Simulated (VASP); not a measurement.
TiMoSe4:

```xyz
6
Lattice="3.2631 0.0000 0.0000 0.0000 3.2631 0.0000 0.0000 0.0000 12.2962" Properties=species:S:1:pos:R:3 pbc="T T T"
Ti    0.0000    0.0000    6.1481
Mo    0.0000    0.0000    0.0000
Se    1.6315    1.6315    4.4823
Se    1.6315    1.6315   10.6281
Se    1.6315    1.6315    1.6681
Se    1.6315    1.6315    7.8139
```

The cell was generated, and may not be a known phase.

```yaml
Program: VASP 6.6.1
Task: relaxation of cell and atoms
Functional: PBE
Potentials_or_basis: VASP PAW PBE potentials, release 64 (Ti_sv, Mo_sv, Se)
Cutoff: 550 eV
k_mesh: 4 × 4 × 1
Occupations: gaussian, width 0.15 eV
Spin: collinear spin
Starting_moments: "[1.0, 1.0, 0.0, 0.0, 0.0, 0.0] μB"
```

At the start: pressure -8.2 GPa; volume 21.82 Å³/atom.

Question: Where does the relaxation end?

Answer: Over 27 steps the energy falls by 209.4 meV/atom and the volume is 22.83 Å³/atom (+4.6 %); space group P4/mmm (No. 123, to 0.1 Å) before and after; moment 0.00 μB per cell.

The path:
```tsv
step	energy change (eV)	largest force (eV/Å)	pressure (GPa)	volume (Å³)
1	0.0000	2.5646	-8.18	130.93
2	-0.6516	0.2789	11.18	110.93
3	-0.8287	1.0489	3.45	116.64
4	-1.0277	0.2675	1.01	120.87
5	-1.0319	0.1697	0.69	121.59
6	-1.0476	0.1772	-0.31	123.14
7	-1.0535	0.3803	-1.39	124.90
8	-1.0584	0.4208	-1.42	125.10
9	-1.0714	0.5462	-1.51	125.67
10	-1.0823	0.8071	-1.76	126.79
11	-1.1033	0.7252	-0.98	126.22
12	-1.1327	0.4821	1.45	124.51
13	-1.1486	0.3951	1.31	125.14
14	-1.1792	0.1312	1.00	127.04
15	-1.1880	0.4441	0.83	130.82
16	-1.2134	0.1560	-0.66	134.00
17	-1.2183	0.2530	-1.61	136.26
18	-1.2317	0.3020	-1.49	136.92
19	-1.2361	0.3433	-1.41	137.45
20	-1.2477	0.2272	-0.39	136.24
21	-1.2497	0.1622	0.22	135.54
22	-1.2497	0.1588	0.25	135.50
23	-1.2509	0.1385	0.23	135.65
24	-1.2536	0.0820	0.17	136.08
25	-1.2543	0.0446	0.05	136.94
26	-1.2548	0.0100	0.10	136.59
27	-1.2564	0.0474	0.02	136.96
```

Final structure:
```xyz
6
Lattice="3.1110 0.0000 0.0000 0.0000 3.1110 0.0000 0.0000 0.0000 14.1518" Properties=species:S:1:pos:R:3 pbc="T T T"
Ti    0.0000    3.1110    7.0759
Mo    0.0000    3.1110    0.0000
Se    1.5555    1.5555    5.4882
Se    1.5555    1.5555   12.5999
Se    1.5555    1.5555    1.5519
Se    1.5555    1.5555    8.6636
```

Caveat: the k points lie up to 0.50 Å⁻¹ apart in the final cell, too coarse for converged energies and pressures of a metal; a cell axis changed by over 15 % at a fixed basis, so the end point is rough; this functional lacks dispersion, which binds layers or chains, so the pressure and a relaxed spacing across them are unreliable; the relaxation stopped at a loose force limit of 0.08 eV/Å, so its end isn't a converged minimum.

Timing: the PBE cell relaxation behind this (6 atoms in its input) needed 2.1 h of wall time on 4 MPI ranks of AMD EPYC 7571. The command was `mpirun -np 4 vasp_std > vasp.out`. The host was shared with other jobs.
